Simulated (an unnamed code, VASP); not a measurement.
Cu in VASP and in the unnamed code

```
Cu
1.0
     0.00000    1.75921    1.75921
     1.75921    0.00000    1.75921
     1.75921    1.75921    0.00000
Cu
1
Direct
  0.00000 0.00000 0.00000
```

Alike in both runs: functional LDA; k mesh 18 × 18 × 18; occupations fermi-dirac, width 0.05 eV; no spin polarisation.

The unnamed code relaxed the structure, and its values are those at the end. VASP's run is a single point on that final structure, the one shown.

|  | VASP | unnamed code |
| --- | --- | --- |
| version | VASP 6.6.1 | unnamed code |
| potentials or method | VASP PAW LDA potentials, release 64 (Cu), cutoff 600 eV | plane-wave PAW DFT |
| valence electrons in the cell | 11 | 19 |

The unnamed code gave:

* pressure (GPa): 0.0

Question: Which values does VASP return?

Answer: Pressure (GPa): 1.0.

LDA's correlation is that of Perdew and Zunger in VASP and of Perdew and Wang (1992) in the unnamed code. VASP's potentials hold 11 valence electrons a cell and the unnamed code's 19, so a difference there can come from the potentials and not from the codes.

Cost of the runs:

|  | VASP | unnamed code |
| --- | --- | --- |
| wall time | not given | 4.4 s |
| run on | 1 core | 2 threads |
| processor | Intel Xeon 8259CL | AMD EPYC 7R13 (Zen 3) |
| launch command | `mpirun -np 1 vasp_std > vasp.out` | `dft run input.yaml --threads 2 --pin off --max-ram 30146MiB --backend cpu --events-out ev --progress --plain --runs-dir out` |

Each run was timed once on a host shared with other jobs, which can slow it. The unnamed code's time covers its whole relaxation, of 6 steps. The unnamed code was a development build. These times show the scale of the cost.
